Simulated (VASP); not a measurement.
# MgO in VASP: single point with LDA

Aim: the single point of MgO with LDA.

All numbers are computed with VASP 6.6.1; they aren't measurements. Logs are shortened: lines on timing, memory, paths and dates and some standing lists are left out, and cuts for length are marked.

**1. The cell of the first run**

The cell holds a slab with vacuum, 2 atoms: a = 3.513 Å, b = 3.513 Å, c = 28.000 Å, α = 90.00°, β = 90.00°, γ = 120.00°.

**2. Single point, LDA**

File INCAR:

```
  PREC = Accurate
  ENCUT = 520
  EDIFF = 1E-6
  ISMEAR = 0
  SIGMA = 0.1
  LREAL = False
  LASPH = True
  NELM = 120
  ALGO = Normal
  ISIF = 2
  LWAVE = False
  LCHARG = False
  LDIPOL = True
  IDIPOL = 3
  DIPOL = 0.5 0.5 0.500
  GGA = CA
  NBANDS = 11
  GGA_COMPAT = False
  NELMDL = -8
```

File KPOINTS:

```
regular mesh
0
Gamma
  6 6 1
```

File POSCAR:

```
MgO
1.0
    3.5129064889      0.0000000000      0.0000000000
   -1.7564532445      3.0422662605      0.0000000000
    0.0000000000      0.0000000000     28.0000000000
Mg O
1 1
Direct
    0.3333333333      0.6666666667      0.5073928571
    0.6666666667      0.3333333333      0.4926071429
```

Potentials or basis: VASP PAW LDA potentials, release 64 (Mg, O).

Started as:

```bash
> cat potpaw_LDA.64/Mg/POTCAR potpaw_LDA.64/O/POTCAR > POTCAR
> mpirun -np 1 vasp_std > vasp.out
```

OUTCAR:

```text
PREC = Accurate
   ENCUT = 520
   EDIFF = 1E-6
   ISMEAR = 0
   LREAL = False
   LASPH = True
   NELM = 120
   ISIF = 2
   GGA = CA
   NELMDL = -8

 ion  position               nearest neighbor table
   1  0.333  0.667  0.507-   2 2.07   2 2.07   2 2.07
   2  0.667  0.333  0.493-   1 2.07   1 2.07   1 2.07

  LATTYP: Found a hexagonal cell.
 ALAT       =     3.5129064889
 C/A-ratio  =     7.9706078395

  Lattice vectors:

 A1 = (   3.5129064889,   0.0000000000,   0.0000000000)
 A2 = (  -1.7564532445,   3.0422662605,   0.0000000000)
 A3 = (   0.0000000000,   0.0000000000,  28.0000000000)

Analysis of symmetry for initial positions (statically):
=====================================================================
 Subroutine PRICEL returns:
 Original cell was already a primitive cell.

 Routine SETGRP: Setting up the symmetry group for a
 hexagonal supercell.

 Subroutine GETGRP returns: Found  6 space group operations
 (whereof  6 operations were pure point group operations)
 out of a pool of 24 trial point group operations.

The static configuration has the point symmetry C_3v.

Analysis of symmetry for dynamics (positions and initial velocities):
=====================================================================
 Subroutine PRICEL returns:
 Original cell was already a primitive cell.

 Routine SETGRP: Setting up the symmetry group for a
 hexagonal supercell.

 Subroutine GETGRP returns: Found  6 space group operations
 (whereof  6 operations were pure point group operations)
 out of a pool of 24 trial point group operations.

The dynamic configuration has the point symmetry C_3v.

 Subroutine INISYM returns: Found  6 space group operations
 (whereof  6 operations are pure point group operations),
 and found     1 'primitive' translations

----------------------------------------------------------------------------------------

                                     Primitive cell

  volume of cell :     299.2415

  direct lattice vectors                    reciprocal lattice vectors
     3.512906489  0.000000000  0.000000000     0.284664566  0.164351164  0.000000000
    -1.756453245  3.042266260  0.000000000     0.000000000  0.328702327  0.000000000
     0.000000000  0.000000000 28.000000000     0.000000000  0.000000000  0.035714286

  length of vectors
     3.512906489  3.512906489 28.000000000     0.328702327  0.328702327  0.035714286

  position of ions in fractional coordinates (direct lattice)
     0.333333333  0.666666667  0.507392857
     0.666666667  0.333333333  0.492607143

  ion indices of the primitive-cell ions
   primitive index   ion index
                 1           1
                 2           2

----------------------------------------------------------------------------------------

 KPOINTS: regular mesh

Automatic generation of k-mesh.
 Grid dimensions read from file:
 generate k-points for:    6    6    1

 Generating k-lattice:

  Cartesian coordinates                     Fractional coordinates (reciprocal lattice)
     0.047444094  0.027391861  0.000000000     0.166666667  0.000000000  0.000000000
     0.000000000  0.054783721  0.000000000     0.000000000  0.166666667  0.000000000
     0.000000000  0.000000000  0.035714286     0.000000000  0.000000000  1.000000000

  Length of vectors
     0.054783721  0.054783721  0.035714286

  Shift w.r.t. Gamma in fractional coordinates (k-lattice)
     0.000000000  0.000000000  0.000000000

 Subroutine IBZKPT returns following result:
 ===========================================

 Found      7 irreducible k-points:

 Following reciprocal coordinates:
            Coordinates               Weight
  0.000000  0.000000  0.000000      1.000000
  0.166667  0.000000  0.000000      6.000000
  0.333333  0.000000  0.000000      6.000000
  0.500000  0.000000  0.000000      3.000000
  0.166667  0.166667  0.000000      6.000000
  0.333333  0.166667  0.000000     12.000000
  0.333333  0.333333  0.000000      2.000000
   k-points           NKPTS =      7   k-points in BZ     NKDIM =      7   number of bands    NBANDS=     11
   number of dos      NEDOS =    301   number of ions     NIONS =      2
   total plane-waves  NPLWV = 164640
   dimension x,y,z NGX =    28 NGY =   28 NGZ =  210
   dimension x,y,z NGXF=    56 NGYF=   56 NGZF=  420
   ions per type =               1   1
   NGX,Y,Z   is equivalent  to a cutoff of  13.25, 13.25, 12.47 a.u.
   NGXF,Y,Z  is equivalent  to a cutoff of  26.50, 26.50, 24.94 a.u.
 SYSTEM =  unknown system
   PREC   = accura    normal or accurate (medium, high low for compatibility)
   ISTART =      0    job   : 0-new  1-cont  2-samecut
   ICHARG =      2    charge: 1-file 2-atom 10-const
   ISPIN  =      1    spin polarized calculation?
   LNONCOLLINEAR =      F non collinear calculations
   LSORBIT =      F    spin-orbit coupling
   LASPH  =      T    aspherical Exc in radial PAW
   ENCUT  =  520.0 eV  38.22 Ry    6.18 a.u.   6.53  6.53 52.06*2*pi/ulx,y,z
   NELM   =    120;   NELMIN=  2; NELMDL= -8     # of ELM steps
   EDIFF  = 0.1E-05   stopping-criterion for ELM
   LREAL  =      F    real-space projection
   EDIFFG = 0.1E-04   stopping-criterion for IOM
   NSW    =      0    number of steps for IOM
   IBRION =     -1    ionic relax: 0-MD 1-quasi-New 2-CG
   NFREE  =      0    steps in history (QN), initial steepest desc. (CG)
   ISIF   =      2    stress and relaxation
   ISYM   =      2    0-nonsym 1-usesym 2-fastsym
   POTIM  = 0.5000    time-step for ionic-motion
   TEBEG  =    0.0;   TEEND  =   0.0 temperature during run
   PSTRESS=    0.0 pullay stress
   NELECT =       8.0000    total number of electrons
   NUPDOWN=      -1.0000    fix difference up-down
   EMIN   =  10.00;   EMAX   =-10.00  energy-range for DOS
   EFERMI =   0.00;   METHOD = LEGACY
   ISMEAR =     0;   SIGMA  =   0.10  broadening in eV -4-tet -1-fermi 0-gaus
   EFERMI_NEDOS =   21; number of points for ismear=-14 and -15
   IALGO  =     38    algorithm
   IMIX   =      4    mixing-type and parameters
     AMIX     =   0.40;   BMIX     =  1.00
     AMIX_MAG =   1.60;   BMIX_MAG =  1.00
  volume/ion in A,a.u.               =     149.62      1009.69
  Fermi-wavevector in a.u.,A,eV,Ry     =   0.489513  0.925045  3.260268  0.239623
  Thomas-Fermi vector in A             =   1.491887
   LORBIT       =      0    0 simple, 1 ext, 2 COOP (PROOUT), +10 PAW based schemes
   GGA     = CA    functional components
   LHFCALC =     F    Hartree Fock is set to
   AEXX    =    0.0000 exact exchange contribution
   IVDW    =     0    specifies the selected vdW correction
   LEPSILON=     F    determine dielectric tensor
   LRPA    =     F    only Hartree local field effects (RPA)
 non-spin polarized calculation
 Gauss-broadening in eV      SIGMA  =   0.10
  energy-cutoff  :      520.00
  volume of cell :      299.24
 maximum number of plane-waves:      8205
 NGX is ok and might be reduce to    28
   NGX = 13   NGY = 13   NGZ =105

 number of electron       7.9999995 magnetization

 dipolmoment           0.000000      0.000000     -0.189132 electrons x Angstroem

 Free energy of the ion-electron system (eV)
  ---------------------------------------------------
  ext. energy  EPLUGINS =         0.00000000
  ---------------------------------------------------
  free energy    TOTEN  =       -11.12870418 eV

  energy without entropy =      -11.12870418  energy(sigma->0) =      -11.12870418

 E-fermi :  -4.9018     XC(G=0):  -1.3945

 val. band max:       -5.3556627761   @ k =   0.3333   0.3333   0.0000
 cond. band min:      -3.2529929983   @ k =   0.0000   0.0000   0.0000
 fundamental gap:      2.1026697778
 Fermi energy:        -4.9017939038

 k-point     1 :       0.0000    0.0000    0.0000
  band No.  band energies     occupation
      1     -20.0836      2.00000
      2      -6.3513      2.00000
      3      -5.6024      2.00000
      4      -5.6024      2.00000
      5      -3.2530      0.00000
      6      -1.0645      0.00000
      7      -0.5888      0.00000
      8       0.1787      0.00000
      9       1.0515      0.00000
     10       1.9464      0.00000
     11       2.2655      0.00000

 k-point     2 :       0.1667    0.0000    0.0000
  band No.  band energies     occupation
      1     -20.0171      2.00000
      2      -6.3796      2.00000
      3      -5.9619      2.00000
      4      -5.6729      2.00000
      5      -2.7343      0.00000
      6      -0.5655      0.00000
      7      -0.0877      0.00000
      8       0.6826      0.00000
      9       1.4557      0.00000
     10       2.3428      0.00000
     11       2.7227      0.00000

 k-point     3 :       0.3333    0.0000    0.0000
  band No.  band energies     occupation
      1     -19.8807      2.00000
      2      -7.0859      2.00000
      3      -5.8083      2.00000
      4      -5.6685      2.00000
      5      -1.6181      0.00000
      6       0.8066      0.00000
      7       1.2998      0.00000
      8       1.9205      0.00000
      9       2.3399      0.00000
     10       3.0511      0.00000
     11       3.5867      0.00000

 k-point     4 :       0.5000    0.0000    0.0000
  band No.  band energies     occupation
      1     -19.8104      2.00000
      2      -7.4120      2.00000
      3      -5.8733      2.00000
      4      -5.4533      2.00000
      5      -0.2772      0.00000
      6       0.5017      0.00000
      7       2.8793      0.00000
      8       3.0345      0.00000
      9       3.3747      0.00000
     10       3.5521      0.00000
     11       3.8435      0.00000

 k-point     5 :       0.1667    0.1667    0.0000
  band No.  band energies     occupation
      1     -19.9155      2.00000
      2      -6.8319      2.00000
      3      -5.8884      2.00000
      4      -5.7647      2.00000
      5      -1.9509      0.00000
      6       0.3618      0.00000
      7       0.8567      0.00000
      8       1.6356      0.00000
      9       2.2016      0.00000
     10       3.1303      0.00000
     11       3.5926      0.00000

 k-point     6 :       0.3333    0.1667    0.0000
  band No.  band energies     occupation
      1     -19.8112      2.00000
      2      -7.2013      2.00000
      3      -6.1752      2.00000
      4      -5.4582      2.00000
      5      -0.6086      0.00000
      6       1.5558      0.00000
      7       2.1377      0.00000
      8       2.6278      0.00000
      9       3.3528      0.00000
     10       3.6069      0.00000
     11       4.1939      0.00000

 k-point     7 :       0.3333    0.3333    0.0000
  band No.  band energies     occupation
      1     -19.7766      2.00000
      2      -6.8463      2.00000
      3      -6.8059      2.00000
      4      -5.3557      2.00000
      5       0.5128      0.00000
      6       1.1980      0.00000
      7       2.5190      0.00000
      8       4.2177      0.00000
      9       4.2209      0.00000
     10       4.3942      0.00000
     11       4.5044      0.00000

------------------------ aborting loop because EDIFF is reached ----------------------------------------

 vacuum level on the upper side and lower side of the slab       (xc-potential included)        -1.592         1.559

  FORCE on cell =-STRESS in cart. coord.  units (eV):
  Direction    XX          YY          ZZ          XY          YZ          ZX
  --------------------------------------------------------------------------------------
  -------------------------------------------------------------------------------------
  Total       -4.9570427     -4.9570427     -0.9677103      0.0000000      0.0000000      0.0000000
  in kB      -26.5406408    -26.5406408     -5.1812447      0.0000000      0.0000000      0.0000000
  external PRESSURE =     -19.4208421 kB  Pullay stress =       0.0000000 kB

 VOLUME and BASIS-vectors are now :
 -----------------------------------------------------------------------------
  energy-cutoff  :      520.00
  volume of cell :      299.24
      direct lattice vectors                 reciprocal lattice vectors
     3.512906489  0.000000000  0.000000000     0.284664566  0.164351164  0.000000000
    -1.756453245  3.042266260  0.000000000     0.000000000  0.328702327  0.000000000
     0.000000000  0.000000000 28.000000000     0.000000000  0.000000000  0.035714286

 POSITION                                       TOTAL-FORCE (eV/Angst)
 -----------------------------------------------------------------------------------
     -0.00000      2.02818     14.20700         0.000000     -0.000000     -2.316366
      1.75645      1.01409     13.79300        -0.000000      0.000000      2.316366
 -----------------------------------------------------------------------------------
    total drift:                               -0.000000      0.000000     -0.000356

  FREE ENERGIE OF THE ION-ELECTRON SYSTEM (eV)
  ---------------------------------------------------
  free  energy   TOTEN  =       -11.1287041814 eV

  energy  without entropy=      -11.1287041814  energy(sigma->0) =      -11.12870418

 vacuum level on the upper side and lower side of the slab        -1.103         2.129
```

Run time: 48 s. Hardware: 1 thread of Intel Xeon 6975P-C, shared host; peak memory 0.31 GiB.

Results:

```yaml
Free_energy: -11.1287 eV
Largest_force: 2.316 eV/Å
Band_gap_on_the_k_mesh: 2.10 eV, indirect (least direct gap 2.35 eV)
```

Forces on the atoms (eV/Å):
```
Mg   0.000  0.000 -2.316
O    0.000  0.000  2.316
```
